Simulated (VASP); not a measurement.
A run of VASP 6.6.1 is set up as follows.

The input INCAR:

```
ALGO = Normal
EDIFF = 1E-6
ENCUT = 600
GGA = PE
GGA_COMPAT = False
ISIF = 2
ISMEAR = 0
LASPH = True
LCHARG = True
LELF = True
LREAL = False
LVHAR = True
LWAVE = False
NBANDS = 37
NELM = 120
PREC = Accurate
SIGMA = 0.02
```

File KPOINTS:

```
k-points
0
Gamma
  8 8 8
```

Contents of POSCAR:

```
Cu2O
1.0
    4.3412234549      0.0000000000      0.0000000000
    0.0000000000      4.3412234549      0.0000000000
    0.0000000000      0.0000000000      4.2257692073
Cu O
4 2
Direct
    0.2500000000      0.2500000000      0.2500000000
    0.2500000000      0.7500000000      0.7500000000
    0.7500000000      0.7500000000      0.2500000000
    0.7500000000      0.2500000000      0.7500000000
    0.0000000000      0.0000000000      0.0000000000
    0.5000000000      0.5000000000      0.5000000000
```

Potentials or basis: VASP PAW PBE potentials, release 64 (Cu, O).

Launch:

```sh
$ cat potpaw_PBE.64/Cu/POTCAR potpaw_PBE.64/O/POTCAR > POTCAR
$ mpirun -np 1 vasp_std > vasp.out
```

Task: What does it give for the band gap on the k mesh?

Result: 0.43 eV.

Task: Estimate the pressure.

Result: 0.3 GPa.

Stress tensor (GPa, compression positive):
```
0.13 0.00 0.00
0.00 0.13 0.00
0.00 0.00 0.59
```

Caveat: semilocal functionals underestimate gaps, and a narrow one can read as zero. A k mesh can miss the band edges.

The PBE single point behind this (6 atoms in its input) took 5.1 min of wall time on one MPI rank of virtual AMD Turin. The host was shared with other jobs, which can slow a run.
